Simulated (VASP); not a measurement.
# C in VASP: notebook

C is run at these levels: PBE+D3(BJ); tasks: single point.

All numbers are computed with VASP 6.6.1; they aren't measurements. Logs are shortened: lines on timing, memory, paths and dates and some standing lists are left out, and cuts for length are marked.

### 1 The cell of the first run

The cell holds a slab with vacuum, 2 atoms: a = 2.473 Å, b = 2.473 Å, c = 28.000 Å, α = 90.00°, β = 90.00°, γ = 120.00°.

### 2 Single point, PBE+D3(BJ)

INCAR reads:

```
PREC     = Accurate       # precision mode
ENCUT    = 520            # plane-wave cutoff, eV
EDIFF    = 1E-6           # SCF threshold, eV
ISMEAR   = 0              # smearing method
SIGMA    = 0.1            # smearing width, eV
LREAL    = False          # projectors in reciprocal space
LASPH    = True           # aspherical terms in the spheres
NELM     = 120            # most SCF steps
ALGO     = Normal         # electronic algorithm
ISIF     = 2              # what is computed and relaxed
LWAVE    = False          # write WAVECAR
LCHARG   = False          # write CHGCAR
LDIPOL   = True         
IDIPOL   = 3            
DIPOL    = 0.5 0.5 0.500
GGA      = PE             # functional
IVDW     = 12             # dispersion correction
NBANDS   = 11             # bands
GGA_COMPAT= False        
NELMDL   = -8
```

KPOINTS reads:

```
regular mesh
0
Gamma
  21 21 1
```

POSCAR reads:

```
C
1.0
    2.4730000000      0.0000000000      0.0000000000
   -1.2365000000      2.1416808236      0.0000000000
    0.0000000000      0.0000000000     28.0000000000
C
2
Direct
    0.3333333333      0.6666666667      0.5025535714
    0.6666666667      0.3333333333      0.4974464286
```

Potentials or basis: VASP PAW PBE potentials, release 64 (C).

Launch:

```sh
cat potpaw_PBE.64/C/POTCAR > POTCAR
mpirun -np 1 vasp_std > vasp.out
```

OUTCAR:

```text
PREC = Accurate
   ENCUT = 520
   EDIFF = 1E-6
   ISMEAR = 0
   LREAL = False
   LASPH = True
   NELM = 120
   ISIF = 2
   GGA = PE
   IVDW = 12
   NELMDL = -8
 IVDW          = 12

 ion  position               nearest neighbor table
   1  0.333  0.667  0.503-   2 1.43   2 1.43   2 1.43
   2  0.667  0.333  0.497-   1 1.43   1 1.43   1 1.43

  LATTYP: Found a hexagonal cell.
 ALAT       =     2.4730000000
 C/A-ratio  =    11.3222806308

  Lattice vectors:

 A1 = (   2.4730000000,   0.0000000000,   0.0000000000)
 A2 = (  -1.2365000000,   2.1416808236,   0.0000000000)
 A3 = (   0.0000000000,   0.0000000000,  28.0000000000)

Analysis of symmetry for initial positions (statically):
=====================================================================
 Subroutine PRICEL returns:
 Original cell was already a primitive cell.

 Routine SETGRP: Setting up the symmetry group for a
 hexagonal supercell.

 Subroutine GETGRP returns: Found 12 space group operations
 (whereof 12 operations were pure point group operations)
 out of a pool of 24 trial point group operations.

The static configuration has the point symmetry D_3d.

Analysis of symmetry for dynamics (positions and initial velocities):
=====================================================================
 Subroutine PRICEL returns:
 Original cell was already a primitive cell.

 Routine SETGRP: Setting up the symmetry group for a
 hexagonal supercell.

 Subroutine GETGRP returns: Found 12 space group operations
 (whereof 12 operations were pure point group operations)
 out of a pool of 24 trial point group operations.

The dynamic configuration has the point symmetry D_3d.

 Subroutine INISYM returns: Found 12 space group operations
 (whereof 12 operations are pure point group operations),
 and found     1 'primitive' translations

----------------------------------------------------------------------------------------

                                     Primitive cell

  volume of cell :     148.2985

  direct lattice vectors                    reciprocal lattice vectors
     2.473000000  0.000000000  0.000000000     0.404367165  0.233461492  0.000000000
    -1.236500000  2.141680824  0.000000000     0.000000000  0.466922984  0.000000000
     0.000000000  0.000000000 28.000000000     0.000000000  0.000000000  0.035714286

  length of vectors
     2.473000000  2.473000000 28.000000000     0.466922984  0.466922984  0.035714286

  position of ions in fractional coordinates (direct lattice)
     0.333333333  0.666666667  0.502553571
     0.666666667  0.333333333  0.497446429

  ion indices of the primitive-cell ions
   primitive index   ion index
                 1           1
                 2           2

----------------------------------------------------------------------------------------

 KPOINTS: regular mesh

Automatic generation of k-mesh.
 Grid dimensions read from file:
 generate k-points for:   21   21    1

 Generating k-lattice:

  Cartesian coordinates                     Fractional coordinates (reciprocal lattice)
     0.019255579  0.011117214  0.000000000     0.047619048 -0.000000000  0.000000000
     0.000000000  0.022234428  0.000000000     0.000000000  0.047619048  0.000000000
     0.000000000  0.000000000  0.035714286     0.000000000  0.000000000  1.000000000

  Length of vectors
     0.022234428  0.022234428  0.035714286

  Shift w.r.t. Gamma in fractional coordinates (k-lattice)
     0.000000000  0.000000000  0.000000000

 Subroutine IBZKPT returns following result:
 ===========================================

 Found     48 irreducible k-points:

 Following reciprocal coordinates:
            Coordinates               Weight
  0.000000  0.000000  0.000000      1.000000
  0.047619  0.000000  0.000000      6.000000
  0.095238  0.000000  0.000000      6.000000
  0.142857  0.000000  0.000000      6.000000
  0.190476  0.000000  0.000000      6.000000
  0.238095  0.000000  0.000000      6.000000
[... 16 lines left out ...]
  0.142857  0.095238  0.000000     12.000000
  0.190476  0.095238  0.000000     12.000000
 [... further k-points ...]
   k-points           NKPTS =     48   k-points in BZ     NKDIM =     48   number of bands    NBANDS=     11
   number of dos      NEDOS =    301   number of ions     NIONS =      2
   total plane-waves  NPLWV =  68040
   dimension x,y,z NGX =    18 NGY =   18 NGZ =  210
   dimension x,y,z NGXF=    36 NGYF=   36 NGZF=  420
   ions per type =               2
   NGX,Y,Z   is equivalent  to a cutoff of  12.10, 12.10, 12.47 a.u.
   NGXF,Y,Z  is equivalent  to a cutoff of  24.20, 24.20, 24.94 a.u.
 SYSTEM =  unknown system
   PREC   = accura    normal or accurate (medium, high low for compatibility)
   ISTART =      0    job   : 0-new  1-cont  2-samecut
   ICHARG =      2    charge: 1-file 2-atom 10-const
   ISPIN  =      1    spin polarized calculation?
   LNONCOLLINEAR =      F non collinear calculations
   LSORBIT =      F    spin-orbit coupling
   LASPH  =      T    aspherical Exc in radial PAW
   ENCUT  =  520.0 eV  38.22 Ry    6.18 a.u.   4.60  4.60 52.06*2*pi/ulx,y,z
   NELM   =    120;   NELMIN=  2; NELMDL= -8     # of ELM steps
   EDIFF  = 0.1E-05   stopping-criterion for ELM
   LREAL  =      F    real-space projection
   EDIFFG = 0.1E-04   stopping-criterion for IOM
   NSW    =      0    number of steps for IOM
   IBRION =     -1    ionic relax: 0-MD 1-quasi-New 2-CG
   NFREE  =      0    steps in history (QN), initial steepest desc. (CG)
   ISIF   =      2    stress and relaxation
   ISYM   =      2    0-nonsym 1-usesym 2-fastsym
   POTIM  = 0.5000    time-step for ionic-motion
   TEBEG  =    0.0;   TEEND  =   0.0 temperature during run
   PSTRESS=    0.0 pullay stress
   NELECT =       8.0000    total number of electrons
   NUPDOWN=      -1.0000    fix difference up-down
   EMIN   =  10.00;   EMAX   =-10.00  energy-range for DOS
   EFERMI =   0.00;   METHOD = LEGACY
   ISMEAR =     0;   SIGMA  =   0.10  broadening in eV -4-tet -1-fermi 0-gaus
   EFERMI_NEDOS =   21; number of points for ismear=-14 and -15
   IALGO  =     38    algorithm
   IMIX   =      4    mixing-type and parameters
     AMIX     =   0.40;   BMIX     =  1.00
     AMIX_MAG =   1.60;   BMIX_MAG =  1.00
  volume/ion in A,a.u.               =      74.15       500.38
  Fermi-wavevector in a.u.,A,eV,Ry     =   0.618575  1.168938  5.206070  0.382635
  Thomas-Fermi vector in A             =   1.677066
   LORBIT       =      0    0 simple, 1 ext, 2 COOP (PROOUT), +10 PAW based schemes
   GGA     = PE    functional components
   LHFCALC =     F    Hartree Fock is set to
   AEXX    =    0.0000 exact exchange contribution
   IVDW    =    12    specifies the selected vdW correction
   LEPSILON=     F    determine dielectric tensor
   LRPA    =     F    only Hartree local field effects (RPA)
 non-spin polarized calculation
 Gauss-broadening in eV      SIGMA  =   0.10
  energy-cutoff  :      520.00
  volume of cell :      148.30
 maximum number of plane-waves:      4048
   NGX =  9   NGY =  9   NGZ =105

 dipolmoment           0.000000      0.000000      0.000000 electrons x Angstroem

 number of electron       7.9999997 magnetization

 dipolmoment           0.000000      0.000000     -0.000000 electrons x Angstroem

 Free energy of the ion-electron system (eV)
  ---------------------------------------------------
  ext. energy  EPLUGINS =         0.00000000
  ---------------------------------------------------
  free energy    TOTEN  =       -18.27898468 eV

  energy without entropy =      -18.27847294  energy(sigma->0) =      -18.27872881

 E-fermi :  -3.2574     XC(G=0):  -1.5751

 val. band max:       -3.2574100029   @ k =   0.3333   0.3333   0.0000
 cond. band min:      -2.5365560457   @ k =   0.3333   0.2857   0.0000
 fundamental gap:      0.7208539572
 Fermi energy:        -3.2574100029

 k-point     1 :       0.0000    0.0000    0.0000
  band No.  band energies     occupation
      1     -22.6097      2.00000
      2     -10.7255      2.00000
      3      -6.0842      2.00000
      4      -6.0842      2.00000
      5      -0.0280      0.00000
      6       0.8506      0.00000
      7       1.0856      0.00000
      8       1.4706      0.00000
      9       1.7120      0.00000
     10       2.4849      0.00000
     11       2.7837      0.00000

 k-point     2 :       0.0476    0.0000    0.0000
  band No.  band energies     occupation
      1     -22.5562      2.00000
      2     -10.6627      2.00000
      3      -6.3066      2.00000
      4      -6.1993      2.00000
      5       0.0420      0.00000
      6       0.9240      0.00000
      7       1.1598      0.00000
      8       1.5446      0.00000
      9       1.7853      0.00000
     10       2.5586      0.00000
     11       2.8553      0.00000

 k-point     3 :       0.0952    0.0000    0.0000
  band No.  band energies     occupation
      1     -22.3958      2.00000
      2     -10.4752      2.00000
      3      -6.9292      2.00000
      4      -6.5144      2.00000
      5       0.2514      0.00000
      6       1.1442      0.00000
      7       1.3824      0.00000
      8       1.7664      0.00000
      9       2.0049      0.00000
     10       2.7796      0.00000
     11       3.0692      0.00000
[... 267 lines left out ...]
 k-point    23 :       0.1429    0.0952    0.0000
  band No.  band energies     occupation
      1     -21.5985      2.00000
      2      -9.5963      2.00000
      3      -9.0926      2.00000
      4      -7.9792      2.00000
      5       1.2639      0.00000
      6       2.2417      0.00000
      7       2.4939      0.00000
      8       2.8747      0.00000
      9       3.0812      0.00000
     10       3.8816      0.00000
     11       4.0212      0.00000

 k-point    24 :       0.1905    0.0952    0.0000
  band No.  band energies     occupation
      1     -21.1240      2.00000
      2     -10.2712      2.00000
      3      -8.9721      2.00000
      4      -8.5485      2.00000
      5       1.7828      0.00000
      6       2.8944      0.00000
      7       3.1502      0.00000
      8       3.5193      0.00000
      9       3.5623      0.00000
     10       4.0525      0.00000
     11       4.5433      0.00000

 [... further k-points ...]

------------------------ aborting loop because EDIFF is reached ----------------------------------------

 vacuum level on the upper side and lower side of the slab       (xc-potential included)        -0.009        -0.009

 Edisp (eV)   -0.17679

 E8    (eV) :    -0.0553

  FORCE on cell =-STRESS in cart. coord.  units (eV):
  Direction    XX          YY          ZZ          XY          YZ          ZX
  --------------------------------------------------------------------------------------
  -------------------------------------------------------------------------------------
  Total      -0.34601    -0.34601    -0.35458     0.00000    -0.00000     0.00000
  in kB      -3.73819    -3.73819    -3.83075     0.00000    -0.00000     0.00000
  external pressure =       -3.77 kB  Pullay stress =        0.00 kB

 VOLUME and BASIS-vectors are now :
 -----------------------------------------------------------------------------
  energy-cutoff  :      520.00
  volume of cell :      148.30
      direct lattice vectors                 reciprocal lattice vectors
     2.473000000  0.000000000  0.000000000     0.404367165  0.233461492  0.000000000
    -1.236500000  2.141680824  0.000000000     0.000000000  0.466922984  0.000000000
     0.000000000  0.000000000 28.000000000     0.000000000  0.000000000  0.035714286

 POSITION                                       TOTAL-FORCE (eV/Angst)
 -----------------------------------------------------------------------------------
     -0.00000      1.42779     14.07150         0.000000      0.000000     -2.405671
      1.23650      0.71389     13.92850        -0.000000     -0.000000      2.405671
 -----------------------------------------------------------------------------------
    total drift:                                0.000000     -0.000000      0.000000

  FREE ENERGIE OF THE ION-ELECTRON SYSTEM (eV)
  ---------------------------------------------------
  free  energy   TOTEN  =       -18.4557760938 eV

  energy  without entropy=      -18.4552643572  energy(sigma->0) =      -18.45552023

 vacuum level on the upper side and lower side of the slab         1.062         1.062
```

It took 2.1 min on 1 thread of Intel Xeon 8481C, shared host; peak memory 0.27 GiB.

Results:

* Free energy: -18.4558 eV
* Largest force: 2.406 eV/Å
* Band gap on the k mesh: zero (filled and empty bands touch)
* Dispersion energy per atom: -0.088 eV

Forces in eV/Å, atoms in the order of the input:
```
C    0.000  0.000 -2.406
C    0.000  0.000  2.406
```

Levels at points of the mesh, in eV from the Fermi level:
| k point | band 1 | band 2 | band 3 | band 4 | band 5 | band 6 | band 7 | band 8 |
| --- | --- | --- | --- | --- | --- | --- | --- | --- |
| (0.00, 0.00, 0.00) | -19.35 | -7.47 | -2.83 | -2.83 | 3.23 | 4.11 | 4.34 | 4.73 |

(Part 1 of 2 ends here.)

The gap in the log of VASP goes by the Fermi energy; the results here count the filled bands.